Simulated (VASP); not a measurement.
# AcGeOs (P-6m2) in VASP: relaxation of shape and atoms at fixed volume with PBEsol

Aim: the relaxation of shape and atoms at fixed volume of AcGeOs with PBEsol.

All numbers are computed with VASP 6.6.1; they aren't measurements. Logs are shortened: lines on timing, memory, paths and dates and some standing lists are left out, and cuts for length are marked.

## Step 1: The cell of the first run

The structure is hexagonal, space group P-6m2 (No. 187). Conventional cell: a = 4.260 Å, b = 4.260 Å, c = 4.483 Å, α = 90.00°, β = 90.00°, γ = 120.00°. Within 4.5 Å of Ac (site symmetry -6m2) lie 6 Os at 3.33 Å and 6 Ge at 3.33 Å and 8 Ac at 4.26 to 4.48 Å. Os (site symmetry -6m2) has 3 Ge at 2.46 Å and 6 Ac at 3.33 Å within 3.4 Å. Ge (site symmetry -6m2) has 3 Os at 2.46 Å and 6 Ac at 3.33 Å within 3.4 Å.

## Step 2: Relaxation of shape and atoms at fixed volume, PBEsol

File INCAR:

```
SYSTEM = AcGeOs
PREC = Accurate
ENCUT = 600
EDIFF = 1E-6
ISMEAR = 0
SIGMA = 0.05
LREAL = .FALSE.
LASPH = .TRUE.
NELM = 100
ALGO = Normal
ISIF = 4
LWAVE = .FALSE.
LCHARG = .FALSE.
GGA = PS
IBRION = 2
NSW = 60
EDIFFG = -0.01
```

File KPOINTS:

```
Automatic mesh
0
G
  8 8 8
  0 0 0
```

File POSCAR:

```
AcGeOs
1.0
    4.2595744574      0.0000000000      0.0000000000
   -2.1297872287      3.6888996894      0.0000000000
    0.0000000000      0.0000000000      4.4828291204
Ac Os Ge
1 1 1
Direct
    0.0000000000      0.0000000000      0.0000000000
    0.6666666667      0.3333333333      0.5000000000
    0.3333333333      0.6666666667      0.5000000000
```

Potentials or basis: VASP PAW PBE potentials, release 64 (Ac, Os, Ge_d).

On the command line:

```
$ cat potpaw_PBE.64/Ac/POTCAR potpaw_PBE.64/Os/POTCAR potpaw_PBE.64/Ge_d/POTCAR > POTCAR
$ mpirun -np 1 vasp_std > vasp.out
```

OUTCAR:

```text
SYSTEM = AcGeOs
   PREC = Accurate
   ENCUT = 600
   EDIFF = 1E-6
   ISMEAR = 0
   LREAL = .FALSE.
   LASPH = .TRUE.
   NELM = 100
   ISIF = 4
   GGA = PS
   IBRION = 2
   NSW = 60
   EDIFFG = -0.01

 ion  position               nearest neighbor table
   1  0.000  0.000  0.000-   2 3.33   2 3.33   2 3.33   2 3.33   2 3.33   2 3.33
   2  0.667  0.333  0.500-   3 2.46   3 2.46   3 2.46   1 3.33   1 3.33   1 3.33   1 3.33   1 3.33
                             1 3.33
   3  0.333  0.667  0.500-   2 2.46   2 2.46   2 2.46

  LATTYP: Found a hexagonal cell.
 ALAT       =     4.2595744574
 C/A-ratio  =     1.0524124335

  Lattice vectors:

 A1 = (   4.2595744574,   0.0000000000,   0.0000000000)
 A2 = (  -2.1297872287,   3.6888996894,   0.0000000000)
 A3 = (   0.0000000000,   0.0000000000,   4.4828291204)

Analysis of symmetry for initial positions (statically):
=====================================================================
 Subroutine PRICEL returns:
 Original cell was already a primitive cell.

 Routine SETGRP: Setting up the symmetry group for a
 hexagonal supercell.

 Subroutine GETGRP returns: Found 12 space group operations
 (whereof 12 operations were pure point group operations)
 out of a pool of 24 trial point group operations.

The static configuration has the point symmetry D_3h.

Analysis of symmetry for dynamics (positions and initial velocities):
=====================================================================
 Subroutine PRICEL returns:
 Original cell was already a primitive cell.

 Routine SETGRP: Setting up the symmetry group for a
 hexagonal supercell.

 Subroutine GETGRP returns: Found 12 space group operations
 (whereof 12 operations were pure point group operations)
 out of a pool of 24 trial point group operations.

The dynamic configuration has the point symmetry D_3h.

 Subroutine INISYM returns: Found 12 space group operations
 (whereof 12 operations are pure point group operations),
 and found     1 'primitive' translations

----------------------------------------------------------------------------------------

                                     Primitive cell

  volume of cell :      70.4393

  direct lattice vectors                    reciprocal lattice vectors
     4.259574457  0.000000000  0.000000000     0.234765235  0.135541772  0.000000000
    -2.129787229  3.688899689  0.000000000     0.000000000  0.271083544  0.000000000
     0.000000000  0.000000000  4.482829120     0.000000000  0.000000000  0.223073415

  length of vectors
     4.259574457  4.259574457  4.482829120     0.271083544  0.271083544  0.223073415

  position of ions in fractional coordinates (direct lattice)
     0.000000000  0.000000000  0.000000000
     0.666666667  0.333333333  0.500000000
     0.333333333  0.666666667  0.500000000

  ion indices of the primitive-cell ions
   primitive index   ion index
                 1           1
                 2           2
                 3           3

----------------------------------------------------------------------------------------

 KPOINTS: Automatic mesh

Automatic generation of k-mesh.
 Grid dimensions read from file:
 generate k-points for:    8    8    8

 Generating k-lattice:

  Cartesian coordinates                     Fractional coordinates (reciprocal lattice)
     0.029345654  0.016942721  0.000000000     0.125000000 -0.000000000  0.000000000
     0.000000000  0.033885443  0.000000000     0.000000000  0.125000000  0.000000000
     0.000000000  0.000000000  0.027884177     0.000000000  0.000000000  0.125000000

  Length of vectors
     0.033885443  0.033885443  0.027884177

  Shift w.r.t. Gamma in fractional coordinates (k-lattice)
     0.000000000  0.000000000  0.000000000

 Subroutine IBZKPT returns following result:
 ===========================================

 Found     50 irreducible k-points:

 Following reciprocal coordinates:
            Coordinates               Weight
  0.000000  0.000000  0.000000      1.000000
  0.125000  0.000000  0.000000      6.000000
  0.250000  0.000000  0.000000      6.000000
  0.375000  0.000000  0.000000      6.000000
  0.500000  0.000000  0.000000      3.000000
  0.125000  0.125000  0.000000      6.000000
[... 16 lines left out ...]
  0.250000  0.000000  0.250000     12.000000
  0.375000  0.000000  0.250000     12.000000
 [... further k-points ...]
   k-points           NKPTS =     50   k-points in BZ     NKDIM =     50   number of bands    NBANDS=     20
   number of dos      NEDOS =    301   number of ions     NIONS =      3
   total plane-waves  NPLWV =  46656
   dimension x,y,z NGX =    36 NGY =   36 NGZ =   36
   dimension x,y,z NGXF=    72 NGYF=   72 NGZF=   72
   ions per type =               1   1   1
   NGX,Y,Z   is equivalent  to a cutoff of  14.05, 14.05, 13.35 a.u.
   NGXF,Y,Z  is equivalent  to a cutoff of  28.10, 28.10, 26.70 a.u.
 SYSTEM =  AcGeOs
   PREC   = accura    normal or accurate (medium, high low for compatibility)
   ISTART =      0    job   : 0-new  1-cont  2-samecut
   ICHARG =      2    charge: 1-file 2-atom 10-const
   ISPIN  =      1    spin polarized calculation?
   LNONCOLLINEAR =      F non collinear calculations
   LSORBIT =      F    spin-orbit coupling
   LASPH  =      T    aspherical Exc in radial PAW
   ENCUT  =  600.0 eV  44.10 Ry    6.64 a.u.   8.51  8.51  8.95*2*pi/ulx,y,z
   NELM   =    100;   NELMIN=  2; NELMDL= -5     # of ELM steps
   EDIFF  = 0.1E-05   stopping-criterion for ELM
   LREAL  =      F    real-space projection
   EDIFFG = -.1E-01   stopping-criterion for IOM
   NSW    =     60    number of steps for IOM
   IBRION =      2    ionic relax: 0-MD 1-quasi-New 2-CG
   NFREE  =      1    steps in history (QN), initial steepest desc. (CG)
   ISIF   =      4    stress and relaxation
   ISYM   =      2    0-nonsym 1-usesym 2-fastsym
   POTIM  = 0.5000    time-step for ionic-motion
   TEBEG  =    0.0;   TEEND  =   0.0 temperature during run
   PSTRESS=    0.0 pullay stress
   NELECT =      33.0000    total number of electrons
   NUPDOWN=      -1.0000    fix difference up-down
   EMIN   =  10.00;   EMAX   =-10.00  energy-range for DOS
[... 5 lines left out ...]
     AMIX     =   0.40;   BMIX     =  1.00
     AMIX_MAG =   1.60;   BMIX_MAG =  1.00
  volume/ion in A,a.u.               =      23.48       158.45
  Fermi-wavevector in a.u.,A,eV,Ry     =   1.271475  2.402739 21.995831  1.616648
  Thomas-Fermi vector in A             =   2.404406
   LORBIT       =      0    0 simple, 1 ext, 2 COOP (PROOUT), +10 PAW based schemes
   GGA     = PS    functional components
   LHFCALC =     F    Hartree Fock is set to
   AEXX    =    0.0000 exact exchange contribution
   IVDW    =     0    specifies the selected vdW correction
   LEPSILON=     F    determine dielectric tensor
   LRPA    =     F    only Hartree local field effects (RPA)
 conjugate gradient relaxation of ions
 non-spin polarized calculation
 Gauss-broadening in eV      SIGMA  =   0.05
  energy-cutoff  :      600.00
  volume of cell :       70.44
 maximum number of plane-waves:      2382
 NGX is ok and might be reduce to    36
   NGX = 17   NGY = 17   NGZ = 17

 number of electron      33.0000005 magnetization

 Free energy of the ion-electron system (eV)
  ---------------------------------------------------
  ext. energy  EPLUGINS =         0.00000000
  ---------------------------------------------------
  free energy    TOTEN  =       -22.45898043 eV

  energy without entropy =      -22.45517640  energy(sigma->0) =      -22.45707842

 E-fermi :   7.2434     XC(G=0): -11.3143

 val. band max:        7.2423013065   @ k =   0.2500   0.1250   0.2500
 cond. band min:       7.2581934247   @ k =   0.3750   0.0000   0.3750
 fundamental gap:      0.0158921182
 Fermi energy:         7.2434161411

 k-point     1 :       0.0000    0.0000    0.0000
  band No.  band energies     occupation
      1     -27.5429      2.00000
      2     -17.0064      2.00000
      3     -16.9614      2.00000
      4     -16.9614      2.00000
      5     -16.8915      2.00000
      6     -16.8915      2.00000
[... 12 lines left out ...]
     19       8.2595      0.00000
     20      10.8153      0.00000

 k-point     2 :       0.1250    0.0000    0.0000
  band No.  band energies     occupation
      1     -27.5383      2.00000
      2     -17.0056      2.00000
      3     -16.9615      2.00000
      4     -16.9615      2.00000
      5     -16.8934      2.00000
      6     -16.8923      2.00000
[... 12 lines left out ...]
     19       8.5194      0.00000
     20      10.7833      0.00000

 k-point     3 :       0.2500    0.0000    0.0000
  band No.  band energies     occupation
      1     -27.5273      2.00000
      2     -17.0038      2.00000
      3     -16.9620      2.00000
      4     -16.9617      2.00000
      5     -16.8981      2.00000
      6     -16.8941      2.00000
[... 12 lines left out ...]
     19       8.4695      0.00000
     20      11.1106      0.00000

 k-point     4 :       0.3750    0.0000    0.0000
  band No.  band energies     occupation
      1     -27.5162      2.00000
      2     -17.0018      2.00000
      3     -16.9624      2.00000
      4     -16.9620      2.00000
      5     -16.9027      2.00000
      6     -16.8959      2.00000
[... 12 lines left out ...]
     19       8.5566      0.00000
     20      10.9649      0.00000

 k-point     5 :       0.5000    0.0000    0.0000
  band No.  band energies     occupation
      1     -27.5116      2.00000
      2     -17.0010      2.00000
      3     -16.9626      2.00000
      4     -16.9621      2.00000
      5     -16.9047      2.00000
      6     -16.8967      2.00000
[... 12 lines left out ...]
     19       8.7973      0.00000
     20      10.4013      0.00000

 k-point     6 :       0.1250    0.1250    0.0000
  band No.  band energies     occupation
      1     -27.5305      2.00000
      2     -17.0043      2.00000
      3     -16.9620      2.00000
      4     -16.9614      2.00000
      5     -16.8965      2.00000
      6     -16.8937      2.00000
[... 12 lines left out ...]
     19       8.6415      0.00000
     20      10.8475      0.00000

 k-point     7 :       0.2500    0.1250    0.0000
  band No.  band energies     occupation
      1     -27.5194      2.00000
      2     -17.0024      2.00000
      3     -16.9628      2.00000
      4     -16.9614      2.00000
      5     -16.9008      2.00000
      6     -16.8959      2.00000
[... 12 lines left out ...]
     19       8.5036      0.00000
     20      10.9668      0.00000
[... 277 lines left out ...]
 k-point    20 :       0.3750    0.2500    0.1250
  band No.  band energies     occupation
      1     -27.5074      2.00000
      2     -17.0002      2.00000
      3     -16.9638      2.00000
      4     -16.9611      2.00000
      5     -16.9036      2.00000
      6     -16.8998      2.00000
[... 12 lines left out ...]
     19       8.5005      0.00000
     20      10.2097      0.00000

 k-point    21 :       0.0000    0.0000    0.2500
  band No.  band energies     occupation
      1     -27.5376      2.00000
      2     -17.0056      2.00000
      3     -16.9618      2.00000
      4     -16.9618      2.00000
      5     -16.8913      2.00000
      6     -16.8913      2.00000
[... 12 lines left out ...]
     19       8.5986      0.00000
     20      10.4940      0.00000

 k-point    22 :       0.1250    0.0000    0.2500
  band No.  band energies     occupation
      1     -27.5333      2.00000
      2     -17.0048      2.00000
      3     -16.9620      2.00000
      4     -16.9618      2.00000
      5     -16.8933      2.00000
      6     -16.8921      2.00000
[... 12 lines left out ...]
     19       9.1053      0.00000
     20      10.5521      0.00000

 k-point    23 :       0.2500    0.0000    0.2500
  band No.  band energies     occupation
      1     -27.5229      2.00000
      2     -17.0029      2.00000
      3     -16.9624      2.00000
      4     -16.9618      2.00000
      5     -16.8981      2.00000
      6     -16.8940      2.00000
[... 12 lines left out ...]
     19       8.9633      0.00000
     20      10.1108      0.00000

 k-point    24 :       0.3750    0.0000    0.2500
  band No.  band energies     occupation
      1     -27.5124      2.00000
      2     -17.0009      2.00000
      3     -16.9627      2.00000
      4     -16.9617      2.00000
      5     -16.9031      2.00000
      6     -16.8958      2.00000
[... 12 lines left out ...]
     19       8.4990      0.00000
     20      10.5088      0.00000

 [... further k-points ...]

------------------------ aborting loop because EDIFF is reached ----------------------------------------

  FORCE on cell =-STRESS in cart. coord.  units (eV):
  Direction    XX          YY          ZZ          XY          YZ          ZX
  --------------------------------------------------------------------------------------
  -------------------------------------------------------------------------------------
  Total        0.0156090      0.0156090      0.0068683      0.0000000     -0.0000000      0.0000000
  in kB        0.3550353      0.3550353      0.1562233      0.0000000     -0.0000000      0.0000000
  external PRESSURE =       0.2887647 kB  Pullay stress =       0.0000000 kB

 VOLUME and BASIS-vectors are now :
 -----------------------------------------------------------------------------
  energy-cutoff  :      600.00
  volume of cell :       70.44
      direct lattice vectors                 reciprocal lattice vectors
     4.259574457  0.000000000  0.000000000     0.234765235  0.135541772  0.000000000
    -2.129787229  3.688899689  0.000000000     0.000000000  0.271083544  0.000000000
     0.000000000  0.000000000  4.482829120     0.000000000  0.000000000  0.223073415

 POSITION                                       TOTAL-FORCE (eV/Angst)
 -----------------------------------------------------------------------------------
      0.00000      0.00000      0.00000         0.000000     -0.000000      0.000000
      2.12979      1.22963      2.24141         0.000000     -0.000000      0.000000
     -0.00000      2.45927      2.24141        -0.000000      0.000000      0.000000
 -----------------------------------------------------------------------------------
    total drift:                                0.000001     -0.000000     -0.000000

  FREE ENERGIE OF THE ION-ELECTRON SYSTEM (eV)
  ---------------------------------------------------
  free  energy   TOTEN  =       -22.4589804327 eV

  energy  without entropy=      -22.4551763989  energy(sigma->0) =      -22.45707842

 reached required accuracy - stopping structural energy minimisation
```

Wall time 66 s (1 thread of Intel Xeon Platinum 8259CL at 2.50GHz (Skylake/Cascade Lake), shared host); peak memory 0.3 GiB.

Results:

```
Free energy             : -22.4590 eV
Pressure after relaxing : 0.0 GPa
Band gap on the k mesh  : zero (an odd number of electrons rules out a gap without spin polarisation)
```

Final structure:
```
Ac Os Ge
1.0
     4.25957    0.00000    0.00000
    -2.12979    3.68890    0.00000
     0.00000    0.00000    4.48283
Ac Os Ge
1 1 1
Direct
  0.00000 0.00000 0.00000
  0.66667 0.33333 0.50000
  0.33333 0.66667 0.50000
```

Caveat: the PAW data sets were made with another functional, which shifts forces and pressure a little; spin-orbit coupling is left out, which moves the levels of the heavy elements.
